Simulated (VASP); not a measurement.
# Rh (P6_3/mmc) in VASP: a series of runs

The runs below take Rh through vibrations by perturbation theory, elastic constants, with LDA.

All numbers are computed with VASP 6.6.1; they aren't measurements. Logs are shortened: lines on timing, memory, paths and dates and some standing lists are left out, and cuts for length are marked.

**1. The cell of the first run**

The structure is hexagonal, space group P6_3/mmc (No. 194). Conventional cell: a = 2.654 Å, b = 2.654 Å, c = 4.279 Å, α = 90.00°, β = 90.00°, γ = 120.00°. Rh (site symmetry -6m2) has 12 Rh at 2.63 to 2.65 Å within 3.5 Å.

This isn't the form of Rh at room conditions, which is fcc.

**2. Vibrations by perturbation theory, LDA (13.05 Å³/atom)**

The input, INCAR:

```
SYSTEM = Rh
  ALGO = Fast
  EDIFF = 1E-8
  ENCUT = 520
  GGA = CA
  IBRION = 8
  ISIF = 2
  ISMEAR = -1
  LASPH = .TRUE.
  LCHARG = .FALSE.
  LREAL = .FALSE.
  LWAVE = .FALSE.
  NELM = 100
  NSW = 1
  PREC = Accurate
  SIGMA = 0.15
```

The input, KPOINTS:

```
k-points
0
G
  18 18 10
  0 0 0
```

The input, POSCAR:

```
Rh
1.0
    2.6537800239      0.0000000000      0.0000000000
   -1.3268900120      2.2982409168      0.0000000000
    0.0000000000      0.0000000000      4.2793020978
Rh
2
Direct
    0.6666666667      0.3333333333      0.7500000000
    0.3333333333      0.6666666667      0.2500000000
```

Potentials or basis: VASP PAW LDA potentials, release 64 (Rh_pv).

Run with:

```
cat potpaw_LDA.64/Rh_pv/POTCAR > POTCAR
mpirun -np 1 vasp_std > vasp.out
```

OUTCAR:

```text
SYSTEM = Rh
   EDIFF = 1E-8
   ENCUT = 520
   GGA = CA
   IBRION = 8
   ISIF = 2
   ISMEAR = -1
   LASPH = .TRUE.
   LREAL = .FALSE.
   NELM = 100
   NSW = 1
   PREC = Accurate

 ion  position               nearest neighbor table
   1  0.667  0.333  0.750-   2 2.63   2 2.63   2 2.63   2 2.63   2 2.63   2 2.63
   2  0.333  0.667  0.250-   1 2.63   1 2.63   1 2.63   1 2.63   1 2.63   1 2.63

  LATTYP: Found a hexagonal cell.
 ALAT       =     2.6537800239
 C/A-ratio  =     1.6125308274

  Lattice vectors:

 A1 = (   2.6537800239,   0.0000000000,   0.0000000000)
 A2 = (  -1.3268900120,   2.2982409168,   0.0000000000)
 A3 = (   0.0000000000,   0.0000000000,   4.2793020978)

Analysis of symmetry for initial positions (statically):
=====================================================================
 Subroutine PRICEL returns:
 Original cell was already a primitive cell.

 Routine SETGRP: Setting up the symmetry group for a
 hexagonal supercell.

 Subroutine GETGRP returns: Found 24 space group operations
 (whereof 12 operations were pure point group operations)
 out of a pool of 24 trial point group operations.

The static configuration has the point symmetry D_3d.
 The point group associated with its full space group is D_6h.

Analysis of symmetry for dynamics (positions and initial velocities):
=====================================================================
 Subroutine PRICEL returns:
 Original cell was already a primitive cell.

 Routine SETGRP: Setting up the symmetry group for a
 hexagonal supercell.

 Subroutine GETGRP returns: Found 24 space group operations
 (whereof 12 operations were pure point group operations)
 out of a pool of 24 trial point group operations.

The dynamic configuration has the point symmetry D_3d.
 The point group associated with its full space group is D_6h.

 Subroutine INISYM returns: Found 24 space group operations
 (whereof 12 operations are pure point group operations),
 and found     1 'primitive' translations

----------------------------------------------------------------------------------------

                                     Primitive cell

  volume of cell :      26.0996

  direct lattice vectors                    reciprocal lattice vectors
     2.653780024  0.000000000  0.000000000     0.376820984  0.217557697  0.000000000
    -1.326890012  2.298240917  0.000000000     0.000000000  0.435115393  0.000000000
     0.000000000  0.000000000  4.279302098     0.000000000  0.000000000  0.233682964

  length of vectors
     2.653780024  2.653780024  4.279302098     0.435115393  0.435115393  0.233682964

  position of ions in fractional coordinates (direct lattice)
     0.666666667  0.333333333  0.750000000
     0.333333333  0.666666667  0.250000000

  ion indices of the primitive-cell ions
   primitive index   ion index
                 1           1
                 2           2

----------------------------------------------------------------------------------------

 KPOINTS: k-points

Automatic generation of k-mesh.
 Grid dimensions read from file:
 generate k-points for:   18   18   10

 Generating k-lattice:

  Cartesian coordinates                     Fractional coordinates (reciprocal lattice)
     0.020934499  0.012086539  0.000000000     0.055555556  0.000000000  0.000000000
     0.000000000  0.024173077  0.000000000     0.000000000  0.055555556  0.000000000
     0.000000000  0.000000000  0.023368296     0.000000000  0.000000000  0.100000000

  Length of vectors
     0.024173077  0.024173077  0.023368296
[... 81 lines left out ...]
   AEXX    =    0.0000 exact exchange contribution
   IVDW    =     0    specifies the selected vdW correction
   LEPSILON=     F    determine dielectric tensor
   LRPA    =     F    only Hartree local field effects (RPA)
 non-spin polarized calculation
 RMM-DIIS sequential band-by-band and
  energy-cutoff  :      520.00
  volume of cell :       26.10
 maximum number of plane-waves:       732
 NGX is ok and might be reduce to    20

--------------------------------------- Ionic step        1  -------------------------------------------

 number of electron      29.9999992 magnetization

 Free energy of the ion-electron system (eV)
  ---------------------------------------------------
  ext. energy  EPLUGINS =         0.00000000
  ---------------------------------------------------
  free energy    TOTEN  =       -17.38540509 eV

  energy without entropy =      -17.16635756  energy(sigma->0) =      -17.27588132

 E-fermi :  12.7939     XC(G=0): -14.6841

 val. band max:       12.7918986970   @ k =   0.4444   0.0556   0.4000
 cond. band min:      12.7977277128   @ k =   0.3889   0.0000   0.2000
 fundamental gap:      0.0058290158
 Fermi energy:        12.7939132624

 k-point     1 :       0.0000    0.0000    0.0000
  band No.  band energies     occupation
      1     -34.4479      2.00000
      2     -33.6517      2.00000
      3     -33.6517      2.00000
      4     -33.5277      2.00000
      5     -33.5206      2.00000
      6     -33.5206      2.00000
[... 505 lines left out ...]
      6     -33.6815      2.00000
[... 11 lines left out ...]
     18      19.5449      0.00000
     19      23.5087      0.00000

 [... further k-points ...]

------------------------ aborting loop because EDIFF is reached ----------------------------------------

  FORCE on cell =-STRESS in cart. coord.  units (eV):
  Direction    XX          YY          ZZ          XY          YZ          ZX
  --------------------------------------------------------------------------------------
  -------------------------------------------------------------------------------------
  Total        1.2300927      1.2300927      1.2367477     -0.0000000      0.0000000      0.0000000
  in kB       75.5118317     75.5118317     75.9203615     -0.0000000      0.0000000      0.0000000
  external PRESSURE =      75.6480083 kB  Pullay stress =       0.0000000 kB

 VOLUME and BASIS-vectors are now :
 -----------------------------------------------------------------------------
  energy-cutoff  :      520.00
  volume of cell :       26.10
      direct lattice vectors                 reciprocal lattice vectors
     2.653780024  0.000000000  0.000000000     0.376820984  0.217557697  0.000000000
    -1.326890012  2.298240917  0.000000000     0.000000000  0.435115393  0.000000000
     0.000000000  0.000000000  4.279302098     0.000000000  0.000000000  0.233682964

 POSITION                                       TOTAL-FORCE (eV/Angst)
 -----------------------------------------------------------------------------------
      1.32689      0.76608      3.20948         0.000000      0.000000      0.000000
     -0.00000      1.53216      1.06983        -0.000000     -0.000000      0.000000
 -----------------------------------------------------------------------------------
    total drift:                               -0.000000      0.000000     -0.000000

  FREE ENERGIE OF THE ION-ELECTRON SYSTEM (eV)
  ---------------------------------------------------
  free  energy   TOTEN  =       -17.3854050914 eV

  energy  without entropy=      -17.1663575559  energy(sigma->0) =      -17.27588132

[... ionic steps 2 to 3 ...]

--------------------------------------- Ionic step        4  -------------------------------------------

------------------------ aborting loop because EDIFF is reached ----------------------------------------

[... ionic steps 5 to 5 ...]

--------------------------------------- Ionic step        6  -------------------------------------------

 Free energy of the ion-electron system (eV)
  ---------------------------------------------------
  ---------------------------------------------------
  free energy    TOTEN  =        -0.58304197 eV

  energy without entropy =       -0.58304197

------------------------ aborting loop because EDIFF is reached ----------------------------------------

 INTERNAL STRAIN TENSOR  FOR ION    1  DIRECTION 3   (eV/Angst):
 -----------------------------------------------------------------------------
     0.06621 -0.00000 -0.00000
    -0.00000  0.06621 -0.00000
    -0.00000  0.00000 -0.12505

 INTERNAL STRAIN TENSOR FOR ION    2 for displacements in x,y,z  (eV/Angst):
          X           Y           Z          XY          YZ          ZX
  --------------------------------------------------------------------------------
  x     0.00000    -0.00000     0.00000    -2.83411     0.00000     0.00000
  y    -2.83411     2.83411     0.00000    -0.00000     0.00000     0.00000
  z     0.00000     0.00000    -0.00000     0.00000    -0.00000    -0.00000

 SECOND DERIVATIVES (NOT SYMMETRIZED)
 ------------------------------------
               1X          1Y          1Z          2X          2Y          2Z
  1X    -4.983502    0.000000    0.000000    4.983502   -0.000000    0.000000
  1Y     0.000000   -4.983502    0.000000   -0.000000    4.983502    0.000000
  1Z     0.000000    0.000000  -14.137052    0.000000    0.000000   14.137052
  2X     4.983502   -0.000000    0.000000   -4.983502    0.000000    0.000000
  2Y    -0.000000    4.983502    0.000000    0.000000   -4.983502    0.000000
  2Z     0.000000    0.000000   14.137052    0.000000    0.000000  -14.137052

 Eigenvectors and eigenvalues of the dynamical matrix
 ----------------------------------------------------

   1 f  =    8.194544 THz    51.487840 2PiTHz  273.340572 cm-1    33.889896 meV
             X         Y         Z           dx          dy          dz
      1.326890  0.766080  3.209477     0.000000    0.000000   -0.707107
     -0.000000  1.532161  1.069826     0.000000    0.000000    0.707107
[... 16 lines left out ...]
   5 f  =    0.000000 THz     0.000000 2PiTHz    0.000000 cm-1     0.000000 meV
             X         Y         Z           dx          dy          dz
      1.326890  0.766080  3.209477     0.000000    0.000000    0.707107
     -0.000000  1.532161  1.069826     0.000000    0.000000    0.707107

   6 f/i=    0.000000 THz     0.000000 2PiTHz    0.000000 cm-1     0.000000 meV
             X         Y         Z           dx          dy          dz
      1.326890  0.766080  3.209477    -0.707107   -0.000002    0.000000
     -0.000000  1.532161  1.069826    -0.707107   -0.000002    0.000000

--------------------------------------------------------------------------------------------------------

 ELASTIC MODULI CONTR FROM IONIC RELAXATION (kBar)
 Direction    XX          YY          ZZ          XY          YZ          ZX
 --------------------------------------------------------------------------------
 XX         -98.9412     98.9412      0.0000      0.0000      0.0000      0.0000
 YY          98.9412    -98.9412     -0.0000      0.0000     -0.0000     -0.0000
 ZZ           0.0000     -0.0000     -0.0000      0.0000     -0.0000     -0.0000
 XY           0.0000      0.0000      0.0000    -98.9412      0.0000      0.0000
 YZ           0.0000     -0.0000     -0.0000      0.0000     -0.0000     -0.0000
 ZX           0.0000     -0.0000     -0.0000      0.0000     -0.0000     -0.0000
 --------------------------------------------------------------------------------
```

Wall time 12 min (1 thread of AMD EPYC 9R45 (Zen 5), shared host); peak memory 0.88 GiB.

What came out:

- Highest phonon frequency at Γ: 273 cm⁻¹

Phonon frequencies in cm⁻¹ (negative: imaginary):
| q point | frequencies |
| --- | --- |
| (0.000, 0.000, 0.000) | 0 0 0 162 162 273 |

Caveat: the cell stands under pressure or tension, which shifts response properties.

**3. Vibrations by perturbation theory, LDA**

This run uses another cell than the first one, of 13.32 Å³/atom.

The input, INCAR:

```
PREC = Accurate
ENCUT = 520
EDIFF = 1E-8
ISMEAR = -1
SIGMA = 0.15
LREAL = F
LASPH = T
NELM = 60
ALGO = Normal
ISIF = 2
LWAVE = F
LCHARG = T
GGA = CA
NBANDS = 22
IBRION = 8
NSW = 1
```

The input, KPOINTS:

```
regular mesh
0
Gamma
  18 18 10
```

The input, POSCAR:

```
Rh
1.0
    2.6723219420      0.0000000000      0.0000000000
   -1.3361609710      2.3142986889      0.0000000000
    0.0000000000      0.0000000000      4.3062491848
Rh
2
Direct
    0.6666666667      0.3333333333      0.7500000000
    0.3333333333      0.6666666667      0.2500000000
```

Potentials or basis: VASP PAW LDA potentials, release 64 (Rh_pv).

Run with:

```
cat potpaw_LDA.64/Rh_pv/POTCAR > POTCAR
mpirun -np 1 vasp_std > vasp.out
```

OUTCAR:

```text
PREC = Accurate
   ENCUT = 520
   EDIFF = 1E-8
   ISMEAR = -1
   LREAL = F
   LASPH = T
   NELM = 60
   ISIF = 2
   GGA = CA
   IBRION = 8
   NSW = 1

 ion  position               nearest neighbor table
   1  0.667  0.333  0.750-   2 2.65   2 2.65   2 2.65   2 2.65   2 2.65   2 2.65
   2  0.333  0.667  0.250-   1 2.65   1 2.65   1 2.65   1 2.65   1 2.65   1 2.65

  LATTYP: Found a hexagonal cell.
 ALAT       =     2.6723219420
 C/A-ratio  =     1.6114260476

  Lattice vectors:

 A1 = (   2.6723219420,   0.0000000000,   0.0000000000)
 A2 = (  -1.3361609710,   2.3142986889,   0.0000000000)
 A3 = (   0.0000000000,   0.0000000000,   4.3062491848)

Analysis of symmetry for initial positions (statically):
=====================================================================
 Subroutine PRICEL returns:
 Original cell was already a primitive cell.

 Routine SETGRP: Setting up the symmetry group for a
 hexagonal supercell.

 Subroutine GETGRP returns: Found 24 space group operations
 (whereof 12 operations were pure point group operations)
 out of a pool of 24 trial point group operations.

The static configuration has the point symmetry D_3d.
 The point group associated with its full space group is D_6h.

Analysis of symmetry for dynamics (positions and initial velocities):
=====================================================================
 Subroutine PRICEL returns:
 Original cell was already a primitive cell.

 Routine SETGRP: Setting up the symmetry group for a
 hexagonal supercell.

[... 787 lines left out ...]
 -----------------------------------------------------------------------------------
    total drift:                               -0.000000      0.000000     -0.000000

  FREE ENERGIE OF THE ION-ELECTRON SYSTEM (eV)
  ---------------------------------------------------
  free  energy   TOTEN  =       -17.3996682113 eV

  energy  without entropy=      -17.1734159114  energy(sigma->0) =      -17.28654206

[... ionic steps 2 to 3 ...]

--------------------------------------- Ionic step        4  -------------------------------------------

------------------------ aborting loop because EDIFF is reached ----------------------------------------

[... ionic steps 5 to 5 ...]

--------------------------------------- Ionic step        6  -------------------------------------------

 Free energy of the ion-electron system (eV)
  ---------------------------------------------------
  ---------------------------------------------------
  free energy    TOTEN  =        -0.58211659 eV

  energy without entropy =       -0.58211659

------------------------ aborting loop because EDIFF is reached ----------------------------------------

 INTERNAL STRAIN TENSOR  FOR ION    1  DIRECTION 3   (eV/Angst):
 -----------------------------------------------------------------------------
     0.06505  0.00000  0.00000
    -0.00000  0.06505 -0.00000
     0.00000  0.00000 -0.12289

 INTERNAL STRAIN TENSOR FOR ION    2 for displacements in x,y,z  (eV/Angst):
          X           Y           Z          XY          YZ          ZX
  --------------------------------------------------------------------------------
  x     0.00000     0.00000     0.00000    -2.54250     0.00000     0.00000
  y    -2.54250     2.54250    -0.00000     0.00000     0.00000     0.00000
  z    -0.00000     0.00000     0.00000     0.00000    -0.00000     0.00000

 SECOND DERIVATIVES (NOT SYMMETRIZED)
 ------------------------------------
               1X          1Y          1Z          2X          2Y          2Z
  1X    -4.645274    0.000000    0.000000    4.645274    0.000000    0.000000
  1Y     0.000000   -4.645274    0.000000    0.000000    4.645274    0.000000
  1Z     0.000000    0.000000  -12.719879    0.000000   -0.000000   12.719879
  2X     4.645274    0.000000    0.000000   -4.645274    0.000000    0.000000
  2Y     0.000000    4.645274    0.000000    0.000000   -4.645274    0.000000
  2Z     0.000000   -0.000000   12.719879    0.000000    0.000000  -12.719879

 Eigenvectors and eigenvalues of the dynamical matrix
 ----------------------------------------------------

   1 f  =    7.772968 THz    48.838998 2PiTHz  259.278300 cm-1    32.146398 meV
             X         Y         Z           dx          dy          dz
      1.336161  0.771433  3.229687     0.000000   -0.000000    0.707107
     -0.000000  1.542866  1.076562     0.000000    0.000000   -0.707107
[... 21 lines left out ...]
   6 f  =    0.000000 THz     0.000000 2PiTHz    0.000001 cm-1     0.000000 meV
             X         Y         Z           dx          dy          dz
      1.336161  0.771433  3.229687     0.000000    0.000000   -0.707107
     -0.000000  1.542866  1.076562     0.000000    0.000000   -0.707107

--------------------------------------------------------------------------------------------------------

 ELASTIC MODULI CONTR FROM IONIC RELAXATION (kBar)
 Direction    XX          YY          ZZ          XY          YZ          ZX
 --------------------------------------------------------------------------------
 XX         -83.7170     83.7170     -0.0000      0.0000     -0.0000      0.0000
 YY          83.7170    -83.7170      0.0000      0.0000      0.0000      0.0000
 ZZ          -0.0000      0.0000     -0.0000      0.0000      0.0000      0.0000
 XY           0.0000      0.0000      0.0000    -83.7170      0.0000      0.0000
 YZ          -0.0000      0.0000      0.0000      0.0000     -0.0000      0.0000
 ZX           0.0000      0.0000      0.0000      0.0000      0.0000      0.0000
 --------------------------------------------------------------------------------
```

Wall time 12 min (1 thread of AMD EPYC 9R45 (Zen 5), shared host); peak memory 0.99 GiB.

What came out:

- Highest phonon frequency at Γ: 259 cm⁻¹

Phonon frequencies in cm⁻¹ (negative: imaginary):
| q point | frequencies |
| --- | --- |
| (0.000, 0.000, 0.000) | 0 0 0 157 157 259 |

**4. Elastic constants, LDA**

The input, INCAR:

```
PREC = Accurate
ENCUT = 500
EDIFF = 1E-8
ISMEAR = -1
SIGMA = 0.15
LREAL = F
LASPH = T
NELM = 120
ALGO = Normal
ISIF = 3
LWAVE = F
LCHARG = F
GGA = CA
IBRION = 6
NFREE = 2
POTIM = 0.015
NSW = 1
GGA_COMPAT = F
```

The input, KPOINTS:

```
Automatic mesh
0
Gamma
  18 18 10
```

The input, POSCAR:

```
Rh
1.0
    2.6526222542      0.0000000000      0.0000000000
   -1.3263111271      2.2972382588      0.0000000000
    0.0000000000      0.0000000000      4.2776539026
Rh
2
Direct
    0.6666666667      0.3333333333      0.7500000000
    0.3333333333      0.6666666667      0.2500000000
```

Run with:

```
cat potpaw_LDA.64/Rh_pv/POTCAR > POTCAR
mpirun -np 1 vasp_std > vasp.out
```

Run time: 53 min. Hardware: 1 thread of Oxide Virtual Turin-like, shared host; peak memory 0.68 GiB.

It converged, with:

* Voigt bulk modulus: 348 GPa
* Highest phonon frequency at Γ: 274 cm⁻¹

Phonon frequencies in cm⁻¹ (negative: imaginary):
| q point | frequencies |
| --- | --- |
| (0.000, 0.000, 0.000) | 0 0 0 162 162 274 |

Elastic tensor in Voigt notation (GPa, in the Cartesian axes of the cell as first typed):
```
563 228 242   0   0   0
228 563 242   0   0   0
242 242 580   0   0   0
  0   0   0  94   0   0
  0   0   0   0  94   0
  0   0   0   0   0 168
```

Clamped-ion elastic tensor (GPa):
```
573 218 242   0   0   0
218 573 242   0   0   0
242 242 580   0   0   0
  0   0   0  94   0   0
  0   0   0   0  94   0
  0   0   0   0   0 178
```

Pressure term: the cell is under a pressure of 8.0 GPa, the mean of the first three numbers on OUTCAR's first "in kB" line. That line isn't among those quoted here. With IBRION = 6, VASP's tables follow a convention in which the nine constants of the upper-left block (C11, C12, …, C33) lack the cell's pressure, while stability, moduli and sound speeds follow from the slopes of stress against strain, which include it. So 8.0 GPa was added to those nine, and the others, such as C44, are unchanged. That makes C11 563 GPa in place of 555, and the Voigt bulk modulus 348 GPa in place of 340.

Caveat: the cell is under stress, which shifts elastic constants.
